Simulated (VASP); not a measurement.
# WS2 (R3m) in VASP: vibrations by perturbation theory with LDA

Aim: the vibrations by perturbation theory of WS2 with LDA.

Everything below comes from runs of VASP 6.6.1. Logs are shortened: lines on timing, memory, paths and dates and some standing lists are left out, and cuts for length are marked.

### 1 The cell of the first run

It takes space group R3m (No. 160, trigonal). Conventional cell: a = 3.117 Å, b = 3.117 Å, c = 17.632 Å, α = 90.00°, β = 90.00°, γ = 120.00°. Within 3.2 Å of W (site symmetry 3m) lie 6 S at 2.38 Å and 6 W at 3.12 Å. Within 3.3 Å of S (site symmetry 3m) lie 3 W at 2.38 Å and 10 S at 3.12 to 3.29 Å. Within 3.3 Å of S (site symmetry 3m) lie 3 W at 2.38 Å and 10 S at 3.12 to 3.29 Å.

### 2 Vibrations by perturbation theory, LDA

Contents of INCAR:

```
SYSTEM = WS2
PREC = Accurate
ENCUT = 520
EDIFF = 1E-8
ISMEAR = 0
SIGMA = 0.01
LREAL = .FALSE.
LASPH = .TRUE.
NELM = 100
ALGO = Normal
ISIF = 2
LWAVE = .FALSE.
LCHARG = .TRUE.
GGA = CA
NBANDS = 20
IBRION = 8
NSW = 1
```

Contents of KPOINTS:

```
Automatic mesh
0
G
  8 8 8
  0 0 0
```

Contents of POSCAR:

```
WS2
1.0
    1.5585237213      0.8998140900      5.8772063627
   -1.5585237213      0.8998140900      5.8772063627
    0.0000000000     -1.7996281800      5.8772063627
W S
1 2
Direct
   -0.0006418962     -0.0006418962     -0.0006418962
    0.7545103133      0.7545103133      0.7545103133
    0.5774315828      0.5774315828      0.5774315828
```

Potentials or basis: VASP PAW LDA potentials, release 64 (W_sv, S).

Run with:

```console
$ cat potpaw_LDA.64/W_sv/POTCAR potpaw_LDA.64/S/POTCAR > POTCAR
$ mpirun -np 1 vasp_std > vasp.out
```

OUTCAR:

```text
SYSTEM = WS2
   PREC = Accurate
   ENCUT = 520
   EDIFF = 1E-8
   ISMEAR = 0
   LREAL = .FALSE.
   LASPH = .TRUE.
   NELM = 100
   ISIF = 2
   GGA = CA
   IBRION = 8
   NSW = 1

 ion  position               nearest neighbor table
   1  0.999  0.999  0.999-   2 2.38   2 2.38   2 2.38   3 2.38   3 2.38   3 2.38
   2  0.755  0.755  0.755-   1 2.38   1 2.38   1 2.38
   3  0.577  0.577  0.577-   1 2.38   1 2.38   1 2.38

  LATTYP: Found a trigonal (rhomboedric) cell.
 ALAT       =     6.1465613327
 COS(alpha) =     0.8714143839

  Lattice vectors:

 A1 = (   1.5585237213,   0.8998140900,   5.8772063627)
 A2 = (  -1.5585237213,   0.8998140900,   5.8772063627)
 A3 = (   0.0000000000,  -1.7996281800,   5.8772063627)

Analysis of symmetry for initial positions (statically):
=====================================================================
 Subroutine PRICEL returns:
 Original cell was already a primitive cell.

 Routine SETGRP: Setting up the symmetry group for a
 trigonal (rhombohedral) supercell.

 Subroutine GETGRP returns: Found  6 space group operations
 (whereof  6 operations were pure point group operations)
 out of a pool of 12 trial point group operations.

The static configuration has the point symmetry C_3v.

Analysis of symmetry for dynamics (positions and initial velocities):
=====================================================================
 Subroutine PRICEL returns:
 Original cell was already a primitive cell.

 Routine SETGRP: Setting up the symmetry group for a
 trigonal (rhombohedral) supercell.

 Subroutine GETGRP returns: Found  6 space group operations
 (whereof  6 operations were pure point group operations)
 out of a pool of 12 trial point group operations.

The dynamic configuration has the point symmetry C_3v.

 Subroutine INISYM returns: Found  6 space group operations
 (whereof  6 operations are pure point group operations),
 and found     1 'primitive' translations

----------------------------------------------------------------------------------------

                                     Primitive cell

  volume of cell :      49.4525

  direct lattice vectors                    reciprocal lattice vectors
     1.558523721  0.899814090  5.877206363     0.320816420  0.185223446  0.056716289
    -1.558523721  0.899814090  5.877206363    -0.320816420  0.185223446  0.056716289
     0.000000000 -1.799628180  5.877206363     0.000000000 -0.370446892  0.056716289

  length of vectors
     6.146561333  6.146561333  6.146561333     0.374763442  0.374763442  0.374763442

  position of ions in fractional coordinates (direct lattice)
     0.999358104  0.999358104  0.999358104
     0.754510313  0.754510313  0.754510313
     0.577431583  0.577431583  0.577431583

  ion indices of the primitive-cell ions
   primitive index   ion index
                 1           1
                 2           2
                 3           3

----------------------------------------------------------------------------------------

 KPOINTS: Automatic mesh

Automatic generation of k-mesh.
 Grid dimensions read from file:
 generate k-points for:    8    8    8

 Generating k-lattice:

  Cartesian coordinates                     Fractional coordinates (reciprocal lattice)
     0.040102052  0.023152931  0.007089536     0.125000000  0.000000000  0.000000000
    -0.040102052  0.023152931  0.007089536     0.000000000  0.125000000  0.000000000
     0.000000000 -0.046305862  0.007089536     0.000000000  0.000000000  0.125000000

  Length of vectors
     0.046845430  0.046845430  0.046845430

  Shift w.r.t. Gamma in fractional coordinates (k-lattice)
     0.000000000  0.000000000  0.000000000

 Subroutine IBZKPT returns following result:
 ===========================================

 Found     65 irreducible k-points:

 Following reciprocal coordinates:
            Coordinates               Weight
  0.000000  0.000000  0.000000      1.000000
  0.125000  0.000000  0.000000      6.000000
  0.250000  0.000000  0.000000      6.000000
  0.375000  0.000000  0.000000      6.000000
  0.500000  0.000000  0.000000      3.000000
  0.125000  0.125000  0.000000      6.000000
[... 39 lines left out ...]
   EDIFFG = 0.1E-06   stopping-criterion for IOM
   NSW    =      1    number of steps for IOM
   IBRION =      8    ionic relax: 0-MD 1-quasi-New 2-CG
   NFREE  =      0    steps in history (QN), initial steepest desc. (CG)
   ISIF   =      2    stress and relaxation
   ISYM   =      2    0-nonsym 1-usesym 2-fastsym
   POTIM  = 0.5000    time-step for ionic-motion
   TEBEG  =    0.0;   TEEND  =   0.0 temperature during run
   PSTRESS=    0.0 pullay stress
   NELECT =      26.0000    total number of electrons
   NUPDOWN=      -1.0000    fix difference up-down
   EMIN   =  10.00;   EMAX   =-10.00  energy-range for DOS
   EFERMI =   0.00;   METHOD = LEGACY
   ISMEAR =     0;   SIGMA  =   0.01  broadening in eV -4-tet -1-fermi 0-gaus
   EFERMI_NEDOS =   21; number of points for ismear=-14 and -15
   IALGO  =     38    algorithm
   IMIX   =      4    mixing-type and parameters
     AMIX     =   0.40;   BMIX     =  1.00
     AMIX_MAG =   1.60;   BMIX_MAG =  1.00
  volume/ion in A,a.u.               =      16.48       111.24
  Fermi-wavevector in a.u.,A,eV,Ry     =   1.321305  2.496905 23.753697  1.745847
  Thomas-Fermi vector in A             =   2.451069
   LORBIT       =      0    0 simple, 1 ext, 2 COOP (PROOUT), +10 PAW based schemes
   GGA     = CA    functional components
   LHFCALC =     F    Hartree Fock is set to
   AEXX    =    0.0000 exact exchange contribution
   IVDW    =     0    specifies the selected vdW correction
   LEPSILON=     F    determine dielectric tensor
   LRPA    =     F    only Hartree local field effects (RPA)
 non-spin polarized calculation
 Gauss-broadening in eV      SIGMA  =   0.01
  energy-cutoff  :      520.00
  volume of cell :       49.45
 maximum number of plane-waves:      1347
 NGX is ok and might be reduce to    48
   NGX = 23   NGY = 23   NGZ = 23

--------------------------------------- Ionic step        1  -------------------------------------------

 number of electron      26.0000000 magnetization

 Free energy of the ion-electron system (eV)
  ---------------------------------------------------
  ext. energy  EPLUGINS =         0.00000000
  ---------------------------------------------------
  free energy    TOTEN  =       -26.24595067 eV

  energy without entropy =      -26.24595067  energy(sigma->0) =      -26.24595067

 E-fermi :   8.6284     XC(G=0): -11.6726

 val. band max:        8.4988157687   @ k =   0.5000   0.5000   0.5000
 cond. band min:       9.3730081491   @ k =  -0.2500   0.1250  -0.0000
 fundamental gap:      0.8741923804
 Fermi energy:         8.6283868610

 k-point     1 :       0.0000    0.0000    0.0000
  band No.  band energies     occupation
      1     -65.8131      2.00000
      2     -30.3898      2.00000
      3     -30.1537      2.00000
      4     -30.1537      2.00000
      5      -7.5907      2.00000
      6      -5.2805      2.00000
[... 541 lines left out ...]
     19      16.6869      0.00000
     20      17.2309      0.00000

 [... further k-points ...]

------------------------ aborting loop because EDIFF is reached ----------------------------------------

  FORCE on cell =-STRESS in cart. coord.  units (eV):
  Direction    XX          YY          ZZ          XY          YZ          ZX
  --------------------------------------------------------------------------------------
  -------------------------------------------------------------------------------------
  Total        0.7519104      0.7519104      0.7546110      0.0000000      0.0000000      0.0000000
  in kB       24.3606153     24.3606153     24.4481123      0.0000000      0.0000000      0.0000000
  external PRESSURE =      24.3897810 kB  Pullay stress =       0.0000000 kB

 VOLUME and BASIS-vectors are now :
 -----------------------------------------------------------------------------
  energy-cutoff  :      520.00
  volume of cell :       49.45
      direct lattice vectors                 reciprocal lattice vectors
     1.558523721  0.899814090  5.877206363     0.320816420  0.185223446  0.056716289
    -1.558523721  0.899814090  5.877206363    -0.320816420  0.185223446  0.056716289
     0.000000000 -1.799628180  5.877206363     0.000000000 -0.370446892  0.056716289

 POSITION                                       TOTAL-FORCE (eV/Angst)
 -----------------------------------------------------------------------------------
      0.00000      0.00000     17.62030         0.000000     -0.000000      0.000000
      0.00000      0.00000     13.30324         0.000000      0.000000      0.047466
      0.00000      0.00000     10.18105         0.000000      0.000000     -0.047467
 -----------------------------------------------------------------------------------
    total drift:                                0.000000      0.000000     -0.000038

  FREE ENERGIE OF THE ION-ELECTRON SYSTEM (eV)
  ---------------------------------------------------
  free  energy   TOTEN  =       -26.2459506691 eV

  energy  without entropy=      -26.2459506691  energy(sigma->0) =      -26.24595067

[... ionic steps 2 to 9 ...]

--------------------------------------- Ionic step       10  -------------------------------------------

------------------------ aborting loop because EDIFF is reached ----------------------------------------

[... ionic steps 11 to 11 ...]

--------------------------------------- Ionic step       12  -------------------------------------------

 Free energy of the ion-electron system (eV)
  ---------------------------------------------------
  ---------------------------------------------------
  free energy    TOTEN  =        -0.13245957 eV

  energy without entropy =       -0.13245957

------------------------ aborting loop because EDIFF is reached ----------------------------------------

 INTERNAL STRAIN TENSOR  FOR ION    3  DIRECTION 3   (eV/Angst):
 -----------------------------------------------------------------------------
    11.85682  0.00000  0.00000
     0.00000 11.85682 -0.00000
    -0.00000  0.00000 30.69938

 INTERNAL STRAIN TENSOR FOR ION    3 for displacements in x,y,z  (eV/Angst):
          X           Y           Z          XY          YZ          ZX
  --------------------------------------------------------------------------------
  x    -0.00000     0.00000    -0.00000    -4.24201     0.00000    15.47248
  y    -4.24201     4.24201     0.00000     0.00000    15.97375     0.00000
  z    11.85682    11.85682    30.69938     0.00000     0.00000     0.00000

 SECOND DERIVATIVES (NOT SYMMETRIZED)
 ------------------------------------
               1X          1Y          1Z          2X          2Y          2Z          3X          3Y          3Z
  1X   -22.736299    0.000000   -0.000000   11.396027    0.000000    0.000000   11.340273   -0.000000    0.000000
  1Y    -0.000000  -22.736299    0.000000    0.000000   11.396027    0.000000    0.000000   11.340273   -0.000000
  1Z     0.000000    0.000000  -33.961682    0.000000    0.000000   17.175354    0.000000    0.000000   16.786328
  2X    11.402763   -0.000000    0.000000  -11.235275    0.000000    0.000000   -0.167488    0.000000    0.000000
  2Y    -0.000000   11.402763    0.000000    0.000000  -11.235275    0.000000    0.000000   -0.167488    0.000000
  2Z     0.000000    0.000000   17.160311    0.000000    0.000000  -19.626482    0.000000    0.000000    2.466171
  3X    11.344700    0.000000   -0.000000   -0.166363    0.000000    0.000000  -11.178337    0.000000   -0.000000
  3Y     0.000000   11.344700    0.000000   -0.000000   -0.166363    0.000000    0.000000  -11.178337    0.000000
  3Z     0.000000    0.000000   16.797959    0.000000    0.000000    2.452593    0.000000    0.000000  -19.250552

 Eigenvectors and eigenvalues of the dynamical matrix
 ----------------------------------------------------

   1 f  =   13.225124 THz    83.095908 2PiTHz  441.142667 cm-1    54.694695 meV
             X         Y         Z           dx          dy          dz
      0.000000  0.000000 17.620301     0.000000   -0.000000   -0.497917
      0.000000  0.000000 13.303238    -0.000000    0.000000    0.740006
      0.000000  0.000000 10.181054    -0.000000    0.000000    0.452184
[... 43 lines left out ...]
   9 f/i=    0.001162 THz     0.007301 2PiTHz    0.038758 cm-1     0.004805 meV
             X         Y         Z           dx          dy          dz
      0.000000  0.000000 17.620301    -0.682296    0.525310   -0.000000
      0.000000  0.000000 13.303238    -0.284876    0.219331   -0.000000
      0.000000  0.000000 10.181054    -0.284877    0.219331   -0.000000

--------------------------------------------------------------------------------------------------------

 ELASTIC MODULI CONTR FROM IONIC RELAXATION (kBar)
 Direction    XX          YY          ZZ          XY          YZ          ZX
 --------------------------------------------------------------------------------
 XX        -503.9160   -328.0701  -1076.6921      0.0000     26.4937     -0.0000
 YY        -328.0701   -503.9160  -1076.6921     -0.0000    -26.4937      0.0000
 ZZ       -1076.6921  -1076.6921  -2786.7446      0.0000     -0.0000      0.0000
 XY           0.0000     -0.0000      0.0000    -87.9229     -0.0000     23.9192
 YZ          26.4937    -26.4937     -0.0000     -0.0000  -1481.4414      0.0000
 ZX          -0.0000      0.0000      0.0000     23.9192      0.0000  -1399.7468
 --------------------------------------------------------------------------------
```

It took 30 min on 1 thread of Intel Xeon 6975P-C (Granite Rapids), shared host; peak memory 0.8 GiB.

What came out:

- Highest phonon frequency at Γ, LO-TO splitting left out: 441 cm⁻¹

Phonon frequencies in cm⁻¹ (negative: imaginary):
| q point | frequencies |
| --- | --- |
| (0.000, 0.000, 0.000) | 0 0 0 306 306 361 361 430 441 |

Caveat: the cell stands under pressure or tension, which shifts response properties; spin-orbit coupling is left out, which moves the levels of the heavy elements.
